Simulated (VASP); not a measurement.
# Cd7S8 (a cell with a defect) in VASP: further runs

Runs on Cd7S8 (a cell with a defect). Level: PBEsol. Tasks: single point.

All numbers are computed with VASP 6.6.1; they aren't measurements. Logs are shortened: lines on timing, memory, paths and dates and some standing lists are left out, and cuts for length are marked.

### 1 The cell of the first run

The cell holds a defect, 15 atoms: a = 8.237 Å, b = 8.237 Å, c = 8.237 Å, α = 60.00°, β = 60.00°, γ = 60.00°.

### 2 Single point, PBEsol (atoms taken out, then relaxed in part)

Contents of INCAR:

```
SYSTEM = Cd7S8
PREC     = Accurate       ! precision mode
ENCUT    = 520            ! plane-wave cutoff, eV
EDIFF    = 1E-7           ! SCF threshold, eV
ISMEAR   = 0              ! smearing method
SIGMA    = 0.05           ! smearing width, eV
LREAL    = Auto         
LASPH    = .True.         ! aspherical terms in the spheres
NELM     = 80             ! most SCF steps
ALGO     = Normal         ! electronic algorithm
ISIF     = 2              ! what is computed and relaxed
LWAVE    = .False.        ! write WAVECAR
LCHARG   = .False.        ! write CHGCAR
GGA      = PS             ! functional
NELECT   = 134.0        
NBANDS   = 79             ! bands
KPAR     = 2
```

Contents of KPOINTS:

```
regular mesh
0
Gamma
  4 4 4
  0 0 0
```

Contents of POSCAR:

```
Cd7S8
1.0
   -5.8241960529      5.8241960529      0.0000000000
   -5.8241960529      0.0000000000      5.8241960529
    0.0000000000      5.8241960529      5.8241960529
Cd S
7 8
Direct
   -0.2110109310      0.4610109310     -0.0389890690
    0.4684997330      0.0456559584      0.0173445755
    0.4684997330      0.5173445755      0.5456559584
    0.0251358658     -0.0564935643      0.0062218328
    0.0251358658      0.5062218328      0.4435064357
    0.5176130987     -0.0065460589      0.4934539411
   -0.0045209808     -0.0065460589      0.4934539411
    0.5760687800      0.6739312200      0.1739312200
    0.1619424509      0.5880575491      0.0880575491
    0.6491230406      0.1474765595      0.1155144264
    0.6491230406      0.6155144264      0.6474765595
    0.0878859735      0.1474765595      0.1155144264
    0.0878859735      0.6155144264      0.6474765595
    0.6122737752      0.1377262248      0.6377262248
    0.1363445813      0.1136554187      0.6136554187
```

Potentials or basis: VASP PAW PBE potentials, release 64 (Cd, S).

Started as:

```sh
cat potpaw_PBE.64/Cd/POTCAR potpaw_PBE.64/S/POTCAR > POTCAR
mpirun -np 2 vasp_std > vasp.out
```

OUTCAR:

```text
SYSTEM = Cd7S8
   PREC = Accurate
   ENCUT = 520
   EDIFF = 1E-7
   ISMEAR = 0
   LREAL = Auto
   LASPH = .True.
   NELM = 80
   ISIF = 2
   GGA = PS
   NELECT = 134.0

 ion  position               nearest neighbor table
   1  0.789  0.461  0.961-   8 2.48  12 2.80  13 2.80  10 2.80  11 2.80   5 3.60   4 3.60
   2  0.468  0.046  0.017-   8 2.51  14 2.56  12 2.59  10 2.59
   3  0.468  0.517  0.546-   8 2.51  14 2.56  13 2.59  11 2.59
   4  0.025  0.944  0.006-   9 2.40  12 2.60  10 2.60  15 2.65   1 3.60   5 3.60
   5  0.025  0.506  0.444-   9 2.40  13 2.60  11 2.60  15 2.65   1 3.60   4 3.60
   6  0.518  0.993  0.493-  10 2.55  11 2.55  15 2.57  14 2.59
   7  0.995  0.993  0.493-  12 2.55  13 2.55  15 2.57  14 2.59
   8  0.576  0.674  0.174-   1 2.48   2 2.51   3 2.51
   9  0.162  0.588  0.088-   4 2.40   5 2.40
  10  0.649  0.147  0.116-   6 2.55   2 2.59   4 2.60   1 2.80
  11  0.649  0.616  0.647-   6 2.55   3 2.59   5 2.60   1 2.80
  12  0.088  0.147  0.116-   7 2.55   2 2.59   4 2.60   1 2.80
  13  0.088  0.616  0.647-   7 2.55   3 2.59   5 2.60   1 2.80
  14  0.612  0.138  0.638-   2 2.56   3 2.56   6 2.59   7 2.59
  15  0.136  0.114  0.614-   7 2.57   6 2.57   4 2.65   5 2.65

  LATTYP: Found a face centered cubic cell.
 ALAT       =    11.6483921058

  Lattice vectors:

 A1 = (  -5.8241960529,   5.8241960529,   0.0000000000)
 A2 = (  -5.8241960529,   0.0000000000,   5.8241960529)
 A3 = (   0.0000000000,   5.8241960529,   5.8241960529)

Analysis of symmetry for initial positions (statically):
=====================================================================
 Subroutine PRICEL returns:
 Original cell was already a primitive cell.

 Routine SETGRP: Setting up the symmetry group for a
 face centered cubic supercell.

 Subroutine GETGRP returns: Found  4 space group operations
 (whereof  2 operations were pure point group operations)
 out of a pool of 48 trial point group operations.

The static configuration has the point symmetry C_1h.
 The point group associated with its full space group is C_2v.

Analysis of symmetry for dynamics (positions and initial velocities):
=====================================================================
 Subroutine PRICEL returns:
 Original cell was already a primitive cell.

 Routine SETGRP: Setting up the symmetry group for a
 face centered cubic supercell.

 Subroutine GETGRP returns: Found  4 space group operations
 (whereof  2 operations were pure point group operations)
 out of a pool of 48 trial point group operations.

The dynamic configuration has the point symmetry C_1h.
 The point group associated with its full space group is C_2v.

 Subroutine INISYM returns: Found  4 space group operations
 (whereof  2 operations are pure point group operations),
 and found     1 'primitive' translations

----------------------------------------------------------------------------------------

                                     Primitive cell

  volume of cell :     395.1281

  direct lattice vectors                    reciprocal lattice vectors
    -5.824196053  5.824196053  0.000000000    -0.085848758  0.085848758 -0.085848758
    -5.824196053  0.000000000  5.824196053    -0.085848758 -0.085848758  0.085848758
     0.000000000  5.824196053  5.824196053     0.085848758  0.085848758  0.085848758

  length of vectors
     8.236657048  8.236657048  8.236657048     0.148694411  0.148694411  0.148694411

  position of ions in fractional coordinates (direct lattice)
     0.788989069  0.461010931  0.961010931
     0.468499733  0.045655958  0.017344575
     0.468499733  0.517344575  0.545655958
     0.025135866  0.943506436  0.006221833
     0.025135866  0.506221833  0.443506436
     0.517613099  0.993453941  0.493453941
     0.995479019  0.993453941  0.493453941
     0.576068780  0.673931220  0.173931220
     0.161942451  0.588057549  0.088057549
     0.649123041  0.147476559  0.115514426
     0.649123041  0.615514426  0.647476559
     0.087885974  0.147476559  0.115514426
     0.087885974  0.615514426  0.647476559
     0.612273775  0.137726225  0.637726225
     0.136344581  0.113655419  0.613655419

  ion indices of the primitive-cell ions
   primitive index   ion index
                 1           1
                 2           2
                 3           3
                 4           4
                 5           5
                 6           6
                 7           7
                 8           8
                 9           9
                10          10
                11          11
                12          12
                13          13
                14          14
                15          15

----------------------------------------------------------------------------------------

 KPOINTS: regular mesh

Automatic generation of k-mesh.
 Grid dimensions read from file:
 generate k-points for:    4    4    4

 Generating k-lattice:

  Cartesian coordinates                     Fractional coordinates (reciprocal lattice)
    -0.021462190  0.021462190 -0.021462190     0.250000000  0.000000000  0.000000000
    -0.021462190 -0.021462190  0.021462190     0.000000000  0.250000000  0.000000000
     0.021462190  0.021462190  0.021462190     0.000000000  0.000000000  0.250000000

  Length of vectors
     0.037173603  0.037173603  0.037173603

  Shift w.r.t. Gamma in fractional coordinates (k-lattice)
     0.000000000  0.000000000  0.000000000

 Subroutine IBZKPT returns following result:
 ===========================================

 Found     18 irreducible k-points:

 Following reciprocal coordinates:
            Coordinates               Weight
  0.000000  0.000000  0.000000      1.000000
  0.250000  0.000000  0.000000      4.000000
  0.000000  0.250000  0.000000      4.000000
  0.500000  0.000000  0.000000      2.000000
  0.000000  0.500000  0.000000      2.000000
  0.250000  0.250000  0.000000      4.000000
[... 10 lines left out ...]
 -0.250000  0.500000  0.250000      4.000000
  0.500000  0.250000 -0.250000      2.000000
   k-points           NKPTS =     18   k-points in BZ     NKDIM =     18   number of bands    NBANDS=     79
   number of dos      NEDOS =    301   number of ions     NIONS =     15
   total plane-waves  NPLWV = 262144
   dimension x,y,z NGX =    64 NGY =   64 NGZ =   64
   dimension x,y,z NGXF=   128 NGYF=  128 NGZF=  128
   ions per type =               7   8
   NGX,Y,Z   is equivalent  to a cutoff of  12.92, 12.92, 12.92 a.u.
   NGXF,Y,Z  is equivalent  to a cutoff of  25.84, 25.84, 25.84 a.u.
 SYSTEM =  Cd7S8
   PREC   = accura    normal or accurate (medium, high low for compatibility)
   ISTART =      0    job   : 0-new  1-cont  2-samecut
   ICHARG =      2    charge: 1-file 2-atom 10-const
   ISPIN  =      1    spin polarized calculation?
   LNONCOLLINEAR =      F non collinear calculations
   LSORBIT =      F    spin-orbit coupling
   LASPH  =      T    aspherical Exc in radial PAW
   ENCUT  =  520.0 eV  38.22 Ry    6.18 a.u.  15.31 15.31 15.31*2*pi/ulx,y,z
   NELM   =     80;   NELMIN=  2; NELMDL= -5     # of ELM steps
   EDIFF  = 0.1E-06   stopping-criterion for ELM
   LREAL  =      T    real-space projection
   EDIFFG = 0.1E-05   stopping-criterion for IOM
   NSW    =      0    number of steps for IOM
   IBRION =     -1    ionic relax: 0-MD 1-quasi-New 2-CG
   NFREE  =      0    steps in history (QN), initial steepest desc. (CG)
   ISIF   =      2    stress and relaxation
   ISYM   =      2    0-nonsym 1-usesym 2-fastsym
   POTIM  = 0.5000    time-step for ionic-motion
   TEBEG  =    0.0;   TEEND  =   0.0 temperature during run
   PSTRESS=    0.0 pullay stress
   NELECT =     134.0000    total number of electrons
   NUPDOWN=      -1.0000    fix difference up-down
   EMIN   =  10.00;   EMAX   =-10.00  energy-range for DOS
   EFERMI =   0.00;   METHOD = LEGACY
   ISMEAR =     0;   SIGMA  =   0.05  broadening in eV -4-tet -1-fermi 0-gaus
   EFERMI_NEDOS =   21; number of points for ismear=-14 and -15
   IALGO  =     38    algorithm
   IMIX   =      4    mixing-type and parameters
     AMIX     =   0.40;   BMIX     =  1.00
     AMIX_MAG =   1.60;   BMIX_MAG =  1.00
  volume/ion in A,a.u.               =      26.34       177.76
  Fermi-wavevector in a.u.,A,eV,Ry     =   1.141643  2.157393 17.733147  1.303350
  Thomas-Fermi vector in A             =   2.278343
   LORBIT       =      0    0 simple, 1 ext, 2 COOP (PROOUT), +10 PAW based schemes
   GGA     = PS    functional components
   LHFCALC =     F    Hartree Fock is set to
   AEXX    =    0.0000 exact exchange contribution
   IVDW    =     0    specifies the selected vdW correction
   LEPSILON=     F    determine dielectric tensor
   LRPA    =     F    only Hartree local field effects (RPA)
 non-spin polarized calculation
 Gauss-broadening in eV      SIGMA  =   0.05
  energy-cutoff  :      520.00
  volume of cell :      395.13
 maximum number of plane-waves:     10777
 NGX is ok and might be reduce to    64

 number of electron     134.0000013 magnetization

 Free energy of the ion-electron system (eV)
  ---------------------------------------------------
  ext. energy  EPLUGINS =         0.00000000
  ---------------------------------------------------
  free energy    TOTEN  =       -46.69543962 eV

  energy without entropy =      -46.69465491  energy(sigma->0) =      -46.69504727

 E-fermi :   1.5705     XC(G=0):  -9.2206

 val. band max:        1.5122815454   @ k =   0.0000   0.2500   0.0000
 cond. band min:       1.5996718468   @ k =   0.0000   0.0000   0.0000
 fundamental gap:      0.0873903013
 Fermi energy:         1.5704773419

 k-point     1 :       0.0000    0.0000    0.0000
  band No.  band energies     occupation
      1     -11.4216      2.00000
      2     -11.0908      2.00000
      3     -10.9071      2.00000
      4     -10.9002      2.00000
      5     -10.7915      2.00000
      6     -10.6625      2.00000
[... 71 lines left out ...]
     78       6.2434      0.00000
     79       6.9557      0.00000

 k-point     2 :       0.2500    0.0000    0.0000
  band No.  band energies     occupation
      1     -11.3693      2.00000
      2     -11.0982      2.00000
      3     -10.9229      2.00000
      4     -10.8758      2.00000
      5     -10.8199      2.00000
      6     -10.6921      2.00000
[... 71 lines left out ...]
     78       6.1510      0.00000
     79       6.6753      0.00000
[... 1228 lines left out ...]
     78       6.1680      0.00000
     79       6.3347      0.00000

 k-point    18 :       0.5000    0.2500   -0.2500
  band No.  band energies     occupation
      1     -11.2761      2.00000
      2     -11.0768      2.00000
      3     -10.9368      2.00000
      4     -10.9104      2.00000
      5     -10.7945      2.00000
      6     -10.7930      2.00000
[... 71 lines left out ...]
     78       6.1770      0.00000
     79       6.2712      0.00000

------------------------ aborting loop because EDIFF is reached ----------------------------------------

  FORCE on cell =-STRESS in cart. coord.  units (eV):
  Direction    XX          YY          ZZ          XY          YZ          ZX
  --------------------------------------------------------------------------------------
  -------------------------------------------------------------------------------------
  Total        6.1855537      6.1855537      8.2913059      0.9788673     -0.0000000     -0.0000000
  in kB       25.0813674     25.0813674     33.6198341      3.9691403     -0.0000000     -0.0000000
  external PRESSURE =      27.9275230 kB  Pullay stress =       0.0000000 kB

 VOLUME and BASIS-vectors are now :
 -----------------------------------------------------------------------------
  energy-cutoff  :      520.00
  volume of cell :      395.13
      direct lattice vectors                 reciprocal lattice vectors
    -5.824196053  5.824196053  0.000000000    -0.085848758  0.085848758 -0.085848758
    -5.824196053  0.000000000  5.824196053    -0.085848758 -0.085848758  0.085848758
     0.000000000  5.824196053  5.824196053     0.085848758  0.085848758  0.085848758

 POSITION                                       TOTAL-FORCE (eV/Angst)
 -----------------------------------------------------------------------------------
     -7.28025     10.19234      8.28213        -0.000000      0.000000      0.002926
     -2.99454      2.82965      0.36693         0.000133      0.000133      0.010951
     -5.74175      5.90664      6.19112        -0.000133     -0.000133      0.010951
     -5.64156      0.18263      5.53140        -0.003827     -0.003827     -0.001558
     -3.09473      2.72946      5.53140         0.003827      0.003827     -0.001558
     -8.80075      5.88865      8.66004        -0.000730      0.000730      0.000103
    -11.58394      8.67184      8.66004         0.000730     -0.000730      0.000103
     -7.28025      4.36815      4.93812        -0.000000      0.000000      0.004955
     -4.36815      1.45605      3.93783         0.000000     -0.000000     -0.065579
     -4.63955      4.45340      1.53171        -0.011521     -0.020224      0.008622
     -7.36550      7.55165      7.35591         0.020224      0.011521      0.008622
     -1.37080      1.18464      1.53171        -0.020224     -0.011521      0.008622
     -4.09674      4.28290      7.35591         0.011521      0.020224      0.008622
     -4.36815      7.28025      4.51639        -0.000000      0.000000     -0.008371
     -1.45605      4.36815      4.23600        -0.000000      0.000000      0.012589
 -----------------------------------------------------------------------------------
    total drift:                                0.000003     -0.000003      0.000113

  FREE ENERGIE OF THE ION-ELECTRON SYSTEM (eV)
  ---------------------------------------------------
  free  energy   TOTEN  =       -46.6954396196 eV

  energy  without entropy=      -46.6946549112  energy(sigma->0) =      -46.69504727
```

Wall time 5.5 min (2 MPI ranks of Intel Xeon 6975P-C (Granite Rapids), shared host); peak memory 0.74 GiB.

What came out:

```
Free energy   : -46.6954 eV
Largest force : 0.066 eV/Å
```

Forces on the atoms (eV/Å):
```
Cd   0.000  0.000  0.003
Cd   0.000  0.000  0.011
Cd   0.000  0.000  0.011
Cd  -0.004 -0.004 -0.002
Cd   0.004  0.004 -0.002
Cd  -0.001  0.001  0.000
Cd   0.001 -0.001  0.000
S    0.000  0.000  0.005
S    0.000  0.000 -0.066
S   -0.012 -0.020  0.009
S    0.020  0.012  0.009
S   -0.020 -0.012  0.009
S    0.012  0.020  0.009
S    0.000  0.000 -0.008
S    0.000  0.000  0.013
```

Levels at points of the mesh, in eV from the Fermi level:
```tsv
k point	band 63	band 64	band 65	band 66	band 67	band 68	band 69	band 70	band 71	band 72
(0.00, 0.00, 0.00)	-1.17	-0.77	-0.74	-0.74	-0.09	0.03	1.65	1.83	2.05	2.29
(0.50, 0.00, 0.00)	-1.20	-1.01	-0.90	-0.85	-0.32	1.56	2.02	2.53	3.02	3.22
(0.00, 0.50, 0.00)	-1.28	-1.23	-1.01	-0.89	-0.14	1.51	1.74	2.73	2.90	3.09
(0.50, 0.50, 0.00)	-1.56	-1.30	-1.04	-0.92	-0.37	2.22	2.65	2.99	3.30	3.38
(0.00, 0.50, 0.50)	-1.51	-1.46	-1.18	-1.11	-0.32	1.87	2.59	2.97	3.14	3.40
```

Caveat: the cell carries a net charge on a neutralising background, which shifts energy and pressure; the cell differs from its parent crystal (atoms taken out, then relaxed in part); the cell is charged against a uniform background, so pressure and absolute levels hang on convention; the PAW data sets were made with another functional, which shifts forces and pressure a little.

### 3 Single point, PBEsol

Contents of INCAR:

```
SYSTEM = Cd7S8
ALGO = Normal
EDIFF = 1E-6
ENCUT = 520
GGA = PS
ISIF = 2
ISMEAR = 0
KPAR = 2
LASPH = .TRUE.
LCHARG = .FALSE.
LREAL = Auto
LWAVE = .FALSE.
NBANDS = 79
NELECT = 134.0
NELM = 100
PREC = Accurate
SIGMA = 0.05
```

Contents of KPOINTS:

```
k-points
0
G
  4 4 4
  0 0 0
```

Contents of POSCAR:

```
Cd7S8
1.0
   -5.8241960529      5.8241960529      0.0000000000
   -5.8241960529      0.0000000000      5.8241960529
    0.0000000000      5.8241960529      5.8241960529
Cd S
7 8
Direct
   -0.2114086629      0.4614012776     -0.0385985461
    0.4684881785      0.0456298170      0.0173936452
    0.4684880926      0.5173937266      0.5456298983
    0.0252166992     -0.0565381036      0.0061117448
    0.0252167851      0.5061118261      0.4434619777
    0.5177824497     -0.0066078648      0.4933919590
   -0.0045630332     -0.0066093242      0.4933906712
    0.5757483899      0.6742476497      0.1742474825
    0.1619511073      0.5880473406      0.0880473451
    0.6492765638      0.1473805126      0.1154852951
    0.6492766496      0.6154853764      0.6473804223
    0.0878565892      0.1473846334      0.1154847800
    0.0878565892      0.6154847755      0.6473846288
    0.6122608971      0.1377404697      0.6377404652
    0.1365527521      0.1134479324      0.6134479278
```

Potentials or basis: VASP PAW PBE potentials, release 64 (Cd, S).

Started as:

```sh
cat potpaw_PBE.64/Cd/POTCAR potpaw_PBE.64/S/POTCAR > POTCAR
mpirun -np 2 vasp_std > vasp.out
```

It took 6.1 min on 2 MPI ranks of Intel Xeon 6975P-C (Granite Rapids), shared host; peak memory 0.82 GiB.

Results (log left out):

```
Free energy   : -46.6953 eV
Largest force : 0.071 eV/Å
```

Forces in eV/Å, atoms in the order of the input:
```
Cd   0.000  0.000 -0.012
Cd  -0.007 -0.007  0.018
Cd   0.007  0.007  0.018
Cd  -0.007 -0.007 -0.001
Cd   0.007  0.007 -0.001
Cd   0.000  0.000  0.000
Cd   0.000  0.000  0.000
S    0.000  0.000 -0.009
S    0.000  0.000 -0.071
S   -0.014 -0.024  0.011
S    0.024  0.014  0.011
S   -0.024 -0.014  0.011
S    0.014  0.024  0.011
S    0.000  0.000 -0.007
S    0.000  0.000  0.019
```

Levels at points of the mesh, in eV from the Fermi level:
```tsv
k point	band 63	band 64	band 65	band 66	band 67	band 68	band 69	band 70	band 71	band 72
(0.00, 0.00, 0.00)	-1.16	-0.78	-0.74	-0.74	-0.09	0.03	1.65	1.83	2.05	2.29
(0.50, 0.00, 0.00)	-1.20	-1.01	-0.90	-0.85	-0.32	1.56	2.03	2.53	3.02	3.22
(0.00, 0.50, 0.00)	-1.27	-1.23	-1.01	-0.89	-0.14	1.52	1.74	2.73	2.90	3.10
(0.50, 0.50, 0.50)	-1.20	-1.01	-0.90	-0.85	-0.32	1.56	2.03	2.53	3.02	3.22
(0.50, 0.50, 0.00)	-1.56	-1.30	-1.04	-0.92	-0.37	2.22	2.65	2.99	3.30	3.38
(0.00, 0.50, 0.50)	-1.50	-1.47	-1.18	-1.11	-0.33	1.88	2.59	2.97	3.14	3.40
```

Caveat: the cell carries a net charge on a neutralising background, which shifts energy and pressure; the cell is charged against a uniform background, so pressure and absolute levels hang on convention; the PAW data sets were made with another functional, which shifts forces and pressure a little.
